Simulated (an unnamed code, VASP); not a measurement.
# TiPt3 in VASP and in the unnamed code

```
CELL_PARAMETERS angstrom
3.87307 0.00000 0.00000
0.00000 3.87307 0.00000
0.00000 0.00000 3.87307
ATOMIC_POSITIONS crystal
Ti 0.00000 0.00000 0.00000
Pt 0.00000 0.50000 0.50000
Pt 0.50000 0.00000 0.50000
Pt 0.50000 0.50000 0.00000
```

Alike in both runs: functional LDA; k mesh 8 × 8 × 8; occupations fermi-dirac, width 0.1 eV; no spin polarisation.

The unnamed code relaxed the structure, and its values are those at the end. VASP's run is a single point on that final structure, the one shown.

|  | VASP | unnamed code |
| --- | --- | --- |
| version | VASP 6.6.1 | unnamed code |
| potentials or method | VASP PAW LDA potentials, release 64 (Ti_sv, Pt), cutoff 520 eV | PAW plane waves |
| valence electrons in the cell | 42 | 66 |

```tsv
	VASP	unnamed code	unnamed code less VASP
gap on the k mesh at the Fermi level (eV)	none	none	-
pressure (GPa)	0.8	0.0	-0.82
```

LDA's correlation is that of Perdew and Zunger in VASP and of Perdew and Wang (1992) in the unnamed code. A gap of «none» marks a metal or a gap that the smearing closes. VASP's potentials hold 42 valence electrons a cell and the unnamed code's 66, so a difference there can come from the potentials and not from the codes.

Spin-orbit coupling is off throughout.

Cost of the runs:

- unnamed code: 13 s of wall time on 2 threads of an Arm Neoverse V1, started by `dft run input.yaml --threads 2 --pin off --max-ram 5632MiB --backend cpu --events-out ev --progress --plain --runs-dir out`.

Each run was timed once on a host shared with other jobs, which can slow it. The unnamed code's time covers its whole relaxation, of 5 steps. The unnamed code was a development build.
